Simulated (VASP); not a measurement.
Runs of VASP 6.6.1 on ZrO2. The structure is that of space group I4_1/amd (No. 141), or close to it. The cells are those of the table. 

| level | potentials or basis | cell | gap on the mesh (eV) | pressure (GPa) | largest force (eV/Å) |
| --- | --- | --- | --- | --- | --- |
| LDA | VASP PAW LDA potentials, release 64 (Zr_sv, O) | a = 6.093 Å, angles 141.3, 141.3, 55.9°, 6 atoms | 3.75 | -9.3 | 0.22 |
| PBEsol | VASP PAW PBE potentials, release 64 (Zr_sv, O) | a = 6.093 Å, angles 141.3, 141.3, 55.9°, 6 atoms | (c) | -5.6 | 0.14 |
| PBEsol | VASP PAW PBE potentials, release 64 (Zr_sv, O) | a = 6.053 Å, angles 141.3, 141.3, 55.9°, 6 atoms | (b) | -2.1 | 0.07 |
| PBEsol | VASP PAW PBE potentials, release 64 (Zr_sv, O) | a = 6.012 Å, angles 141.3, 141.3, 55.9°, 6 atoms | (a) | 1.8 | - |

Alike in all rows: task single point; no spin polarisation; k mesh 9 × 9 × 9; cutoff (eV) 600; smearing fermi-dirac 0.05 eV.

Task: Fill in the values left out.

Result: (a) 3.92; (b) 3.87; (c) 3.80.

Caveats: the PAW data sets were made with another functional, which shifts forces and pressure a little (at least some runs); the cell stands under tension (at least some runs).

A k mesh can miss the band edges, and the runs leave out spin-orbit coupling on Zr.

Wall times with 6 atoms in the input: PBEsol single point (3 runs), 7.1 to 16 min each; LDA single point, 15 min. They ran on one MPI rank of virtual AMD Turin. Launch command: `mpirun -np 1 vasp_std > vasp.out`. This isn't a like-for-like benchmark. The hosts were shared with other jobs.
